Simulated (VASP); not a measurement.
## AlPt: single point with PBEsol+D3(BJ)

Crystal: AlPt.

```
CELL_PARAMETERS angstrom
3.02937 0.00000 0.00000
0.00000 3.02937 0.00000
0.00000 0.00000 3.02937
ATOMIC_POSITIONS crystal
Al 0.00000 0.00000 0.00000
Pt 0.50000 0.50000 0.50000
```

| Item | Value |
| --- | --- |
| Program | VASP 6.6.1 |
| Task | single point |
| Functional | PBEsol |
| Dispersion | D3(BJ) |
| Potentials or basis | VASP PAW PBE potentials, release 64 (Al, Pt) |
| Cutoff | 500 eV |
| k mesh | 13 × 13 × 13 |
| Occupations | methfessel-paxton, width 0.15 eV |
| Spin | no spin polarisation |
| Dipole correction | no |
| Further INCAR settings | ALGO = Normal; EDIFF = 1e-06; NBANDS = 14 |

```
Pressure                   : 0.0 GPa
Band gap on the k mesh     : zero (an odd number of electrons rules out a gap without spin polarisation)
Dispersion energy per atom : -0.571 eV
```

Levels at points of the mesh, in eV from the Fermi level:
```csv
k point,band 2,band 3,band 4,band 5,band 6,band 7,band 8,band 9,band 10,band 11
"(0.00, 0.00, 0.00)",-6.09,-6.09,-2.81,-2.81,-2.81,3.93,3.93,3.93,9.24,9.24
```

It took 20 s on 1 thread of Intel Xeon 8481C, on a shared host, peak memory 0.17 GiB.

Caveat: the PAW data sets were made with another functional, which shifts forces and pressure a little; spin-orbit coupling is left out, which moves the levels of the heavy elements.
